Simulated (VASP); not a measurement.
# TePt (zincblende type) (F-43m) in VASP: notebook

The runs below take TePt (zincblende type) through single point, with LDA.

All numbers are computed with VASP 6.6.1; they aren't measurements. Logs are shortened: lines on timing, memory, paths and dates and some standing lists are left out, and cuts for length are marked.

## 1. The cell of the first run

It takes space group F-43m (No. 216, cubic). Conventional cell: a = 5.193 Å, b = 5.193 Å, c = 5.193 Å, α = 90.00°, β = 90.00°, γ = 90.00°. Pt (site symmetry -43m) has 4 Te at 2.25 Å within 3.0 Å. Within 3.0 Å of Te (site symmetry -43m) lie 4 Pt at 2.25 Å.

## 2. Single point, LDA (17.51 Å³/atom)

Input file INCAR:

```
PREC     = Accurate       # precision mode
ENCUT    = 500            # plane-wave cutoff, eV
EDIFF    = 1E-6           # SCF threshold, eV
ISMEAR   = -1             # smearing method
SIGMA    = 0.05           # smearing width, eV
LREAL    = False          # projectors in reciprocal space
LASPH    = True           # aspherical terms in the spheres
NELM     = 120            # most SCF steps
ALGO     = Normal         # electronic algorithm
ISIF     = 2              # what is computed and relaxed
LWAVE    = False          # write WAVECAR
LCHARG   = False          # write CHGCAR
NBANDS   = 15             # bands
GGA_COMPAT= False
```

Input file KPOINTS:

```
Automatic mesh
0
Gamma
  11 11 11
```

Input file POSCAR:

```
TePt
1.0
    0.0000000000      2.5966064122      2.5966064122
    2.5966064122      0.0000000000      2.5966064122
    2.5966064122      2.5966064122      0.0000000000
Pt Te
1 1
Direct
    0.0000000000      0.0000000000      0.0000000000
    0.2500000000      0.2500000000      0.2500000000
```

Potentials or basis: VASP PAW LDA potentials, release 64 (Pt, Te).

Started as:

```console
$ cat potpaw_LDA.64/Pt/POTCAR potpaw_LDA.64/Te/POTCAR > POTCAR
$ mpirun -np 1 vasp_std > vasp.out
```

OUTCAR:

```text
PREC = Accurate
   ENCUT = 500
   EDIFF = 1E-6
   ISMEAR = -1
   LREAL = False
   LASPH = True
   NELM = 120
   ISIF = 2

 ion  position               nearest neighbor table
   1  0.000  0.000  0.000-   2 2.25   2 2.25   2 2.25   2 2.25
   2  0.250  0.250  0.250-   1 2.25   1 2.25   1 2.25   1 2.25

  LATTYP: Found a face centered cubic cell.
 ALAT       =     5.1932128244

  Lattice vectors:

 A1 = (   0.0000000000,   2.5966064122,   2.5966064122)
 A2 = (   2.5966064122,   0.0000000000,   2.5966064122)
 A3 = (   2.5966064122,   2.5966064122,   0.0000000000)

Analysis of symmetry for initial positions (statically):
=====================================================================
 Subroutine PRICEL returns:
 Original cell was already a primitive cell.

 Routine SETGRP: Setting up the symmetry group for a
 face centered cubic supercell.

 Subroutine GETGRP returns: Found 24 space group operations
 (whereof 24 operations were pure point group operations)
 out of a pool of 48 trial point group operations.

The static configuration has the point symmetry T_d .

Analysis of symmetry for dynamics (positions and initial velocities):
=====================================================================
 Subroutine PRICEL returns:
 Original cell was already a primitive cell.

 Routine SETGRP: Setting up the symmetry group for a
 face centered cubic supercell.

 Subroutine GETGRP returns: Found 24 space group operations
 (whereof 24 operations were pure point group operations)
 out of a pool of 48 trial point group operations.

The dynamic configuration has the point symmetry T_d .

 Subroutine INISYM returns: Found 24 space group operations
 (whereof 24 operations are pure point group operations),
 and found     1 'primitive' translations

----------------------------------------------------------------------------------------

                                     Primitive cell

  volume of cell :      35.0145

  direct lattice vectors                    reciprocal lattice vectors
     0.000000000  2.596606412  2.596606412    -0.192559025  0.192559025  0.192559025
     2.596606412  0.000000000  2.596606412     0.192559025 -0.192559025  0.192559025
     2.596606412  2.596606412  0.000000000     0.192559025  0.192559025 -0.192559025

  length of vectors
     3.672156004  3.672156004  3.672156004     0.333522015  0.333522015  0.333522015

  position of ions in fractional coordinates (direct lattice)
     0.000000000  0.000000000  0.000000000
     0.250000000  0.250000000  0.250000000

  ion indices of the primitive-cell ions
   primitive index   ion index
                 1           1
                 2           2

----------------------------------------------------------------------------------------

 KPOINTS: Automatic mesh

Automatic generation of k-mesh.
 Grid dimensions read from file:
 generate k-points for:   11   11   11

 Generating k-lattice:

  Cartesian coordinates                     Fractional coordinates (reciprocal lattice)
    -0.017505366  0.017505366  0.017505366     0.090909091  0.000000000  0.000000000
     0.017505366 -0.017505366  0.017505366     0.000000000  0.090909091  0.000000000
     0.017505366  0.017505366 -0.017505366     0.000000000  0.000000000  0.090909091

  Length of vectors
     0.030320183  0.030320183  0.030320183

  Shift w.r.t. Gamma in fractional coordinates (k-lattice)
     0.000000000  0.000000000  0.000000000

 Subroutine IBZKPT returns following result:
 ===========================================

 Found     56 irreducible k-points:

 Following reciprocal coordinates:
            Coordinates               Weight
  0.000000  0.000000  0.000000      1.000000
  0.090909  0.000000  0.000000      8.000000
  0.181818  0.000000  0.000000      8.000000
  0.272727  0.000000  0.000000      8.000000
  0.363636  0.000000  0.000000      8.000000
  0.454545  0.000000  0.000000      8.000000
[... 16 lines left out ...]
 -0.272727  0.181818  0.000000     24.000000
 -0.181818  0.181818  0.000000     12.000000
 [... further k-points ...]
   k-points           NKPTS =     56   k-points in BZ     NKDIM =     56   number of bands    NBANDS=     15
   number of dos      NEDOS =    301   number of ions     NIONS =      2
   total plane-waves  NPLWV =  21952
   dimension x,y,z NGX =    28 NGY =   28 NGZ =   28
   dimension x,y,z NGXF=    56 NGYF=   56 NGZF=   56
   ions per type =               1   1
   NGX,Y,Z   is equivalent  to a cutoff of  12.68, 12.68, 12.68 a.u.
   NGXF,Y,Z  is equivalent  to a cutoff of  25.35, 25.35, 25.35 a.u.
 SYSTEM =  unknown system
   PREC   = accura    normal or accurate (medium, high low for compatibility)
   ISTART =      0    job   : 0-new  1-cont  2-samecut
   ICHARG =      2    charge: 1-file 2-atom 10-const
   ISPIN  =      1    spin polarized calculation?
   LNONCOLLINEAR =      F non collinear calculations
   LSORBIT =      F    spin-orbit coupling
   LASPH  =      T    aspherical Exc in radial PAW
   ENCUT  =  500.0 eV  36.75 Ry    6.06 a.u.   6.70  6.70  6.70*2*pi/ulx,y,z
   NELM   =    120;   NELMIN=  2; NELMDL= -5     # of ELM steps
   EDIFF  = 0.1E-05   stopping-criterion for ELM
   LREAL  =      F    real-space projection
   EDIFFG = 0.1E-04   stopping-criterion for IOM
   NSW    =      0    number of steps for IOM
   IBRION =     -1    ionic relax: 0-MD 1-quasi-New 2-CG
   NFREE  =      0    steps in history (QN), initial steepest desc. (CG)
   ISIF   =      2    stress and relaxation
   ISYM   =      2    0-nonsym 1-usesym 2-fastsym
   POTIM  = 0.5000    time-step for ionic-motion
   TEBEG  =    0.0;   TEEND  =   0.0 temperature during run
   PSTRESS=    0.0 pullay stress
   NELECT =      16.0000    total number of electrons
   NUPDOWN=      -1.0000    fix difference up-down
   EMIN   =  10.00;   EMAX   =-10.00  energy-range for DOS
   EFERMI =   0.00;   METHOD = LEGACY
   ISMEAR =    -1;   SIGMA  =   0.05  broadening in eV -4-tet -1-fermi 0-gaus
   EFERMI_NEDOS =   21; number of points for ismear=-14 and -15
   IALGO  =     38    algorithm
   IMIX   =      4    mixing-type and parameters
     AMIX     =   0.40;   BMIX     =  1.00
     AMIX_MAG =   1.60;   BMIX_MAG =  1.00
  volume/ion in A,a.u.               =      17.51       118.14
  Fermi-wavevector in a.u.,A,eV,Ry     =   1.260952  2.382855 21.633277  1.590001
  Thomas-Fermi vector in A             =   2.394436
   LORBIT       =      0    0 simple, 1 ext, 2 COOP (PROOUT), +10 PAW based schemes
   GGA     = CA    functional components
   LHFCALC =     F    Hartree Fock is set to
   AEXX    =    0.0000 exact exchange contribution
   IVDW    =     0    specifies the selected vdW correction
   LEPSILON=     F    determine dielectric tensor
   LRPA    =     F    only Hartree local field effects (RPA)
 non-spin polarized calculation
  energy-cutoff  :      500.00
  volume of cell :       35.01
 maximum number of plane-waves:       911
   NGX = 13   NGY = 13   NGZ = 13

 number of electron      15.9999999 magnetization

 Free energy of the ion-electron system (eV)
  ---------------------------------------------------
  ext. energy  EPLUGINS =         0.00000000
  ---------------------------------------------------
  free energy    TOTEN  =        -7.58519306 eV

  energy without entropy =       -7.57543142  energy(sigma->0) =       -7.58031224

 E-fermi :  13.0486     XC(G=0): -12.2491

 val. band max:       13.0181435495   @ k =  -0.3636   0.2727   0.0909
 cond. band min:      13.1407186753   @ k =  -0.1818   0.1818   0.0000
 fundamental gap:      0.1225751258
 Fermi energy:        13.0486174913

 k-point     1 :       0.0000    0.0000    0.0000
  band No.  band energies     occupation
      1      -3.4385      2.00000
      2       4.9293      2.00000
      3       4.9293      2.00000
      4       4.9293      2.00000
      5       7.8470      2.00000
      6       7.8470      2.00000
      7      16.5746      0.00000
      8      17.7650      0.00000
      9      17.7650      0.00000
     10      17.7650      0.00000
     11      19.5137      0.00000
     12      19.5137      0.00000
     13      19.5137      0.00000
     14      22.2568      0.00000
     15      24.5258      0.00000

 k-point     2 :       0.0909    0.0000    0.0000
  band No.  band energies     occupation
      1      -3.3163      2.00000
      2       4.8418      2.00000
      3       4.9818      2.00000
      4       4.9818      2.00000
      5       7.8161      2.00000
      6       7.8161      2.00000
      7      16.0470      0.00000
      8      17.2344      0.00000
      9      17.4626      0.00000
     10      17.4626      0.00000
     11      19.4995      0.00000
     12      19.7203      0.00000
     13      19.7203      0.00000
     14      22.9859      0.00000
     15      24.4427      0.00000

 k-point     3 :       0.1818    0.0000    0.0000
  band No.  band energies     occupation
      1      -2.9706      2.00000
      2       4.6377      2.00000
      3       5.1153      2.00000
      4       5.1153      2.00000
      5       7.7620      2.00000
      6       7.7620      2.00000
      7      13.9380      0.00000
      8      16.7120      0.00000
      9      16.7120      0.00000
     10      17.3576      0.00000
     11      19.7362      0.00000
     12      20.1955      0.00000
     13      20.1955      0.00000
     14      23.4554      0.00000
     15      24.4158      0.00000

 k-point     4 :       0.2727    0.0000    0.0000
  band No.  band energies     occupation
      1      -2.4710      2.00000
      2       4.4479      2.00000
      3       5.2647      2.00000
      4       5.2647      2.00000
      5       7.7697      2.00000
      6       7.7697      2.00000
      7      11.7056      2.00000
      8      15.7710      0.00000
      9      15.7710      0.00000
     10      17.2206      0.00000
     11      20.6805      0.00000
     12      20.7147      0.00000
     13      20.7147      0.00000
     14      23.7551      0.00000
     15      24.7012      0.00000
[... 307 lines left out ...]
 k-point    22 :      -0.3636    0.1818    0.0000
  band No.  band energies     occupation
      1      -1.4263      2.00000
      2       4.6555      2.00000
      3       5.1370      2.00000
      4       5.6547      2.00000
      5       7.7476      2.00000
      6       7.9252      2.00000
      7       9.2177      2.00000
      8      12.2143      2.00000
      9      14.1532      0.00000
     10      17.7875      0.00000
     11      20.7158      0.00000
     12      21.7335      0.00000
     13      23.7462      0.00000
     14      24.8034      0.00000
     15      25.1760      0.00000

 k-point    23 :      -0.2727    0.1818    0.0000
  band No.  band energies     occupation
      1      -1.8117      2.00000
      2       4.4863      2.00000
      3       5.1994      2.00000
      4       5.5331      2.00000
      5       7.5671      2.00000
      6       8.0775      2.00000
      7      10.3666      2.00000
      8      12.4086      1.99999
      9      15.2131      0.00000
     10      18.1325      0.00000
     11      20.0897      0.00000
     12      21.3637      0.00000
     13      22.5554      0.00000
     14      24.0686      0.00000
     15      25.1173      0.00000

 k-point    24 :      -0.1818    0.1818    0.0000
  band No.  band energies     occupation
      1      -2.2971      2.00000
      2       4.4333      2.00000
      3       5.2549      2.00000
      4       5.3610      2.00000
      5       7.5313      2.00000
      6       7.9810      2.00000
      7      11.9925      2.00000
      8      13.1407      0.27362
      9      16.2907      0.00000
     10      18.6516      0.00000
     11      19.1716      0.00000
     12      20.7600      0.00000
     13      21.5066      0.00000
     14      23.4958      0.00000
     15      25.1964      0.00000

 [... further k-points ...]
[... 5 lines left out ...]
  --------------------------------------------------------------------------------------
  -------------------------------------------------------------------------------------
  Total       23.4501101     23.4501101     23.4501101      0.0000000      0.0000000      0.0000000
  in kB     1073.0182217   1073.0182217   1073.0182217      0.0000000      0.0000000      0.0000000
  external PRESSURE =    1073.0182217 kB  Pullay stress =       0.0000000 kB

 VOLUME and BASIS-vectors are now :
 -----------------------------------------------------------------------------
  energy-cutoff  :      500.00
  volume of cell :       35.01
      direct lattice vectors                 reciprocal lattice vectors
     0.000000000  2.596606412  2.596606412    -0.192559025  0.192559025  0.192559025
     2.596606412  0.000000000  2.596606412     0.192559025 -0.192559025  0.192559025
     2.596606412  2.596606412  0.000000000     0.192559025  0.192559025 -0.192559025

 POSITION                                       TOTAL-FORCE (eV/Angst)
 -----------------------------------------------------------------------------------
      0.00000      0.00000      0.00000        -0.000000     -0.000000     -0.000000
      1.29830      1.29830      1.29830         0.000000      0.000000      0.000000
 -----------------------------------------------------------------------------------
    total drift:                               -0.000001     -0.000001     -0.000001

  FREE ENERGIE OF THE ION-ELECTRON SYSTEM (eV)
  ---------------------------------------------------
  free  energy   TOTEN  =        -7.5851930590 eV

  energy  without entropy=       -7.5754314204  energy(sigma->0) =       -7.58031224
```

It took 36 s on 1 thread of Intel Xeon 8481C, shared host; peak memory 0.16 GiB.

What came out:

```
Free energy            : -7.5852 eV
Pressure               : 107.3 GPa
Band gap on the k mesh : zero (bands 8 and 9 overlap by 7.16 eV)
```

Caveat: the cell stands under pressure; spin-orbit coupling is left out, which moves the levels of the heavy elements.

## 3. Single point, LDA (20.08 Å³/atom)

This run uses another cell than the first one, of 20.08 Å³/atom.

Input file INCAR:

```
ALGO = Normal
EDIFF = 1E-6
ENCUT = 500
GGA_COMPAT = False
ISIF = 2
ISMEAR = -1
LASPH = True
LCHARG = True
LELF = True
LREAL = False
LVHAR = True
LWAVE = False
NBANDS = 15
NELM = 120
PREC = Accurate
SIGMA = 0.05
```

Input file KPOINTS:

```
k-points
0
Gamma
  11 11 11
```

Input file POSCAR:

```
TePt
1.0
    0.0000000000      2.7181162182      2.7181162182
    2.7181162182      0.0000000000      2.7181162182
    2.7181162182      2.7181162182      0.0000000000
Pt Te
1 1
Direct
    0.0000000000      0.0000000000      0.0000000000
    0.2500000000      0.2500000000      0.2500000000
```

Potentials or basis: VASP PAW LDA potentials, release 64 (Pt, Te).

Started as:

```console
$ cat potpaw_LDA.64/Pt/POTCAR potpaw_LDA.64/Te/POTCAR > POTCAR
$ mpirun -np 1 vasp_std > vasp.out
```

It took 33 s on 1 thread of Intel Xeon 8481C, shared host; peak memory 0.16 GiB.

Results (log left out):

| Property | Result |
| --- | --- |
| Free energy | -10.0078 eV |
| Pressure | 49.5 GPa |
| Band gap on the k mesh | zero (bands 8 and 9 overlap by 6.05 eV) |

Levels at points of the mesh, in eV from the Fermi level:
| k point | band 4 | band 5 | band 6 | band 7 | band 8 | band 9 | band 10 | band 11 | band 12 | band 13 |
| --- | --- | --- | --- | --- | --- | --- | --- | --- | --- | --- |
| (0.00, 0.00, 0.00) | -6.96 | -4.32 | -4.32 | 3.04 | 4.08 | 4.08 | 4.08 | 6.03 | 6.03 | 6.03 |

Caveat: the cell stands under pressure; spin-orbit coupling is left out, which moves the levels of the heavy elements.

The gap in the log of VASP goes by the Fermi energy; the results here count the filled bands.